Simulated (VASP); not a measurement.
# CdO (Fm-3m) in VASP: single point with PBEsol

Aim: the single point of CdO with PBEsol.

All numbers are computed with VASP 6.6.1; they aren't measurements. Logs are shortened: lines on timing, memory, paths and dates and some standing lists are left out, and cuts for length are marked.

## (1) The cell of the first run

Symmetry: Fm-3m, No. 225, cubic system. Conventional cell: a = 4.691 Å, b = 4.691 Å, c = 4.691 Å, α = 90.00°, β = 90.00°, γ = 90.00°. Cd (site symmetry m-3m) has 6 O at 2.35 Å within 3.1 Å. O (site symmetry m-3m) has 6 Cd at 2.35 Å within 3.1 Å.

## (2) Single point, PBEsol

Contents of INCAR:

```
ALGO     = Normal         # electronic algorithm
EDIFF    = 1E-6           # SCF threshold, eV
ENCUT    = 700            # plane-wave cutoff, eV
GGA      = PS             # functional
GGA_COMPAT= False        
ISIF     = 2              # what is computed and relaxed
ISMEAR   = -1             # smearing method
LASPH    = True           # aspherical terms in the spheres
LCHARG   = False          # write CHGCAR
LREAL    = False          # projectors in reciprocal space
LWAVE    = False          # write WAVECAR
NBANDS   = 20             # bands
NELM     = 120            # most SCF steps
PREC     = Accurate       # precision mode
SIGMA    = 0.02           # smearing width, eV
```

Contents of KPOINTS:

```
k-points
0
Gamma
  7 7 7
```

Contents of POSCAR:

```
CdO
1.0
    0.0000000000      2.3454375676      2.3454375676
    2.3454375676      0.0000000000      2.3454375676
    2.3454375676      2.3454375676      0.0000000000
Cd O
1 1
Direct
    0.0000000000      0.0000000000      0.0000000000
    0.5000000000      0.5000000000      0.5000000000
```

Potentials or basis: VASP PAW PBE potentials, release 64 (Cd_sv_GW, O).

On the command line:

```bash
$ cat potpaw_PBE.64/Cd_sv_GW/POTCAR potpaw_PBE.64/O/POTCAR > POTCAR
$ mpirun -np 1 vasp_std > vasp.out
```

OUTCAR:

```text
EDIFF = 1E-6
   ENCUT = 700
   GGA = PS
   ISIF = 2
   ISMEAR = -1
   LASPH = True
   LREAL = False
   NELM = 120
   PREC = Accurate

 ion  position               nearest neighbor table
   1  0.000  0.000  0.000-
   2  0.500  0.500  0.500-

  LATTYP: Found a face centered cubic cell.
 ALAT       =     4.6908751352

  Lattice vectors:

 A1 = (   0.0000000000,   2.3454375676,   2.3454375676)
 A2 = (   2.3454375676,   0.0000000000,   2.3454375676)
 A3 = (   2.3454375676,   2.3454375676,   0.0000000000)

Analysis of symmetry for initial positions (statically):
=====================================================================
 Subroutine PRICEL returns:
 Original cell was already a primitive cell.

 Routine SETGRP: Setting up the symmetry group for a
 face centered cubic supercell.

 Subroutine GETGRP returns: Found 48 space group operations
 (whereof 48 operations were pure point group operations)
 out of a pool of 48 trial point group operations.

The static configuration has the point symmetry O_h .

Analysis of symmetry for dynamics (positions and initial velocities):
=====================================================================
 Subroutine PRICEL returns:
 Original cell was already a primitive cell.

 Routine SETGRP: Setting up the symmetry group for a
 face centered cubic supercell.

 Subroutine GETGRP returns: Found 48 space group operations
 (whereof 48 operations were pure point group operations)
 out of a pool of 48 trial point group operations.

The dynamic configuration has the point symmetry O_h .

 Subroutine INISYM returns: Found 48 space group operations
 (whereof 48 operations are pure point group operations),
 and found     1 'primitive' translations

----------------------------------------------------------------------------------------

                                     Primitive cell

  volume of cell :      25.8049

  direct lattice vectors                    reciprocal lattice vectors
     0.000000000  2.345437568  2.345437568    -0.213179838  0.213179838  0.213179838
     2.345437568  0.000000000  2.345437568     0.213179838 -0.213179838  0.213179838
     2.345437568  2.345437568  0.000000000     0.213179838  0.213179838 -0.213179838

  length of vectors
     3.316949618  3.316949618  3.316949618     0.369238310  0.369238310  0.369238310

  position of ions in fractional coordinates (direct lattice)
     0.000000000  0.000000000  0.000000000
     0.500000000  0.500000000  0.500000000

  ion indices of the primitive-cell ions
   primitive index   ion index
                 1           1
                 2           2

----------------------------------------------------------------------------------------

 KPOINTS: k-points

Automatic generation of k-mesh.
 Grid dimensions read from file:
 generate k-points for:    7    7    7

 Generating k-lattice:

  Cartesian coordinates                     Fractional coordinates (reciprocal lattice)
    -0.030454263  0.030454263  0.030454263     0.142857143  0.000000000  0.000000000
     0.030454263 -0.030454263  0.030454263     0.000000000  0.142857143  0.000000000
     0.030454263  0.030454263 -0.030454263     0.000000000  0.000000000  0.142857143

  Length of vectors
     0.052748330  0.052748330  0.052748330

  Shift w.r.t. Gamma in fractional coordinates (k-lattice)
     0.000000000  0.000000000  0.000000000

 Subroutine IBZKPT returns following result:
 ===========================================

 Found     20 irreducible k-points:

 Following reciprocal coordinates:
            Coordinates               Weight
  0.000000  0.000000  0.000000      1.000000
  0.142857  0.000000  0.000000      8.000000
  0.285714  0.000000  0.000000      8.000000
  0.428571  0.000000  0.000000      8.000000
  0.142857  0.142857  0.000000      6.000000
  0.285714  0.142857  0.000000     24.000000
[... 12 lines left out ...]
 -0.428571  0.428571  0.142857     24.000000
 -0.285714  0.428571  0.142857     24.000000
   k-points           NKPTS =     20   k-points in BZ     NKDIM =     20   number of bands    NBANDS=     20
   number of dos      NEDOS =    301   number of ions     NIONS =      2
   total plane-waves  NPLWV =  27000
   dimension x,y,z NGX =    30 NGY =   30 NGZ =   30
   dimension x,y,z NGXF=    60 NGYF=   60 NGZF=   60
   ions per type =               1   1
   NGX,Y,Z   is equivalent  to a cutoff of  15.04, 15.04, 15.04 a.u.
   NGXF,Y,Z  is equivalent  to a cutoff of  30.07, 30.07, 30.07 a.u.
 SYSTEM =  unknown system
   PREC   = accura    normal or accurate (medium, high low for compatibility)
   ISTART =      0    job   : 0-new  1-cont  2-samecut
   ICHARG =      2    charge: 1-file 2-atom 10-const
   ISPIN  =      1    spin polarized calculation?
   LNONCOLLINEAR =      F non collinear calculations
   LSORBIT =      F    spin-orbit coupling
   LASPH  =      T    aspherical Exc in radial PAW
   ENCUT  =  700.0 eV  51.45 Ry    7.17 a.u.   7.16  7.16  7.16*2*pi/ulx,y,z
   NELM   =    120;   NELMIN=  2; NELMDL= -5     # of ELM steps
   EDIFF  = 0.1E-05   stopping-criterion for ELM
   LREAL  =      F    real-space projection
   EDIFFG = 0.1E-04   stopping-criterion for IOM
   NSW    =      0    number of steps for IOM
   IBRION =     -1    ionic relax: 0-MD 1-quasi-New 2-CG
   NFREE  =      0    steps in history (QN), initial steepest desc. (CG)
   ISIF   =      2    stress and relaxation
   ISYM   =      2    0-nonsym 1-usesym 2-fastsym
   POTIM  = 0.5000    time-step for ionic-motion
   TEBEG  =    0.0;   TEEND  =   0.0 temperature during run
   PSTRESS=    0.0 pullay stress
   NELECT =      26.0000    total number of electrons
   NUPDOWN=      -1.0000    fix difference up-down
   EMIN   =  10.00;   EMAX   =-10.00  energy-range for DOS
   EFERMI =   0.00;   METHOD = LEGACY
   ISMEAR =    -1;   SIGMA  =   0.02  broadening in eV -4-tet -1-fermi 0-gaus
   EFERMI_NEDOS =   21; number of points for ismear=-14 and -15
   IALGO  =     38    algorithm
   IMIX   =      4    mixing-type and parameters
     AMIX     =   0.40;   BMIX     =  1.00
     AMIX_MAG =   1.60;   BMIX_MAG =  1.00
  volume/ion in A,a.u.               =      12.90        87.07
  Fermi-wavevector in a.u.,A,eV,Ry     =   1.641215  3.101446 36.648459  2.693586
  Thomas-Fermi vector in A             =   2.731723
   LORBIT       =      0    0 simple, 1 ext, 2 COOP (PROOUT), +10 PAW based schemes
   GGA     = PS    functional components
   LHFCALC =     F    Hartree Fock is set to
   AEXX    =    0.0000 exact exchange contribution
   IVDW    =     0    specifies the selected vdW correction
   LEPSILON=     F    determine dielectric tensor
   LRPA    =     F    only Hartree local field effects (RPA)
 non-spin polarized calculation
  energy-cutoff  :      700.00
  volume of cell :       25.80
 maximum number of plane-waves:      1096
 NGX is ok and might be reduce to    30

 number of electron      25.9999997 magnetization

 Free energy of the ion-electron system (eV)
  ---------------------------------------------------
  ext. energy  EPLUGINS =         0.00000000
  ---------------------------------------------------
  free energy    TOTEN  =        -8.62568319 eV

  energy without entropy =       -8.62515075  energy(sigma->0) =       -8.62541697

 E-fermi :   4.8933     XC(G=0): -12.2217

 val. band max:        4.8298118316   @ k =   0.4286   0.0000   0.0000
 cond. band min:       6.0260178869   @ k =   0.1429   0.0000   0.0000
 fundamental gap:      1.1962060553
 Fermi energy:         4.8933030839

 k-point     1 :       0.0000    0.0000    0.0000
  band No.  band energies     occupation
      1     -95.3987      2.00000
      2     -56.5065      2.00000
      3     -56.5065      2.00000
      4     -56.5065      2.00000
      5     -12.4597      2.00000
      6      -1.7727      2.00000
[... 12 lines left out ...]
     19      23.0617      0.00000
     20      23.0617      0.00000

 k-point     2 :       0.1429    0.0000    0.0000
  band No.  band energies     occupation
      1     -95.3985      2.00000
      2     -56.5097      2.00000
      3     -56.5070      2.00000
      4     -56.5070      2.00000
      5     -12.3173      2.00000
      6      -1.8694      2.00000
[... 12 lines left out ...]
     19      23.4971      0.00000
     20      23.4971      0.00000

 k-point     3 :       0.2857    0.0000    0.0000
  band No.  band energies     occupation
      1     -95.3981      2.00000
      2     -56.5171      2.00000
      3     -56.5081      2.00000
      4     -56.5081      2.00000
      5     -11.9764      2.00000
      6      -2.2547      2.00000
[... 12 lines left out ...]
     19      24.6078      0.00000
     20      24.6078      0.00000

 k-point     4 :       0.4286    0.0000    0.0000
  band No.  band energies     occupation
      1     -95.3977      2.00000
      2     -56.5230      2.00000
      3     -56.5090      2.00000
      4     -56.5090      2.00000
      5     -11.6772      2.00000
      6      -2.7249      2.00000
[... 12 lines left out ...]
     19      25.8157      0.00000
     20      26.2490      0.00000

 k-point     5 :       0.1429    0.1429    0.0000
  band No.  band energies     occupation
      1     -95.3985      2.00000
      2     -56.5096      2.00000
      3     -56.5077      2.00000
      4     -56.5077      2.00000
      5     -12.2813      2.00000
      6      -1.8793      2.00000
[... 12 lines left out ...]
     19      24.2627      0.00000
     20      26.3031      0.00000
[... 261 lines left out ...]
      6      -2.2562      2.00000
[... 12 lines left out ...]
     19      26.3628      0.00000
     20      26.8565      0.00000

 k-point    18 :      -0.4286    0.2857    0.1429
  band No.  band energies     occupation
      1     -95.3975      2.00000
      2     -56.5206      2.00000
      3     -56.5144      2.00000
      4     -56.5109      2.00000
      5     -11.6844      2.00000
      6      -2.3115      2.00000
[... 12 lines left out ...]
     19      24.4868      0.00000
     20      27.7403      0.00000

 k-point    19 :      -0.4286    0.4286    0.1429
  band No.  band energies     occupation
      1     -95.3974      2.00000
      2     -56.5207      2.00000
      3     -56.5148      2.00000
      4     -56.5128      2.00000
      5     -11.7297      2.00000
      6      -2.1419      2.00000
[... 12 lines left out ...]
     19      26.1524      0.00000
     20      28.9611      0.00000

 k-point    20 :      -0.2857    0.4286    0.1429
  band No.  band energies     occupation
      1     -95.3974      2.00000
      2     -56.5187      2.00000
      3     -56.5177      2.00000
      4     -56.5125      2.00000
      5     -11.6778      2.00000
      6      -2.1471      2.00000
[... 12 lines left out ...]
     19      24.2281      0.00000
     20      29.4294      0.00000

------------------------ aborting loop because EDIFF is reached ----------------------------------------

  FORCE on cell =-STRESS in cart. coord.  units (eV):
  Direction    XX          YY          ZZ          XY          YZ          ZX
  --------------------------------------------------------------------------------------
  -------------------------------------------------------------------------------------
  Total       -0.0332432     -0.0332432     -0.0332432      0.0000000     -0.0000000     -0.0000000
  in kB       -2.0640069     -2.0640069     -2.0640069      0.0000000     -0.0000000     -0.0000000
  external PRESSURE =      -2.0640069 kB  Pullay stress =       0.0000000 kB

 VOLUME and BASIS-vectors are now :
 -----------------------------------------------------------------------------
  energy-cutoff  :      700.00
  volume of cell :       25.80
      direct lattice vectors                 reciprocal lattice vectors
     0.000000000  2.345437568  2.345437568    -0.213179838  0.213179838  0.213179838
     2.345437568  0.000000000  2.345437568     0.213179838 -0.213179838  0.213179838
     2.345437568  2.345437568  0.000000000     0.213179838  0.213179838 -0.213179838

 POSITION                                       TOTAL-FORCE (eV/Angst)
 -----------------------------------------------------------------------------------
      0.00000      0.00000      0.00000        -0.000000      0.000000      0.000000
      2.34544      2.34544      2.34544         0.000000     -0.000000     -0.000000
 -----------------------------------------------------------------------------------
    total drift:                                0.000000      0.000000      0.000000

  FREE ENERGIE OF THE ION-ELECTRON SYSTEM (eV)
  ---------------------------------------------------
  free  energy   TOTEN  =        -8.6256831916 eV

  energy  without entropy=       -8.6251507545  energy(sigma->0) =       -8.62541697
```

It took 39 s on 1 thread of Intel Xeon Platinum 8259CL at 2.50GHz (Skylake/Cascade Lake), shared host; peak memory 0.18 GiB.

Results:

| Quantity | Value |
| --- | --- |
| Free energy | -8.6257 eV |
| Pressure | -0.2 GPa |
| Band gap on the k mesh | zero (bands 13 and 14 overlap by 0.44 eV) |

Caveat: semilocal functionals underestimate gaps, and a narrow one can read as zero; the PAW data sets were made with another functional, which shifts forces and pressure a little.

The gap in the log of VASP goes by the Fermi energy; the results here count the filled bands.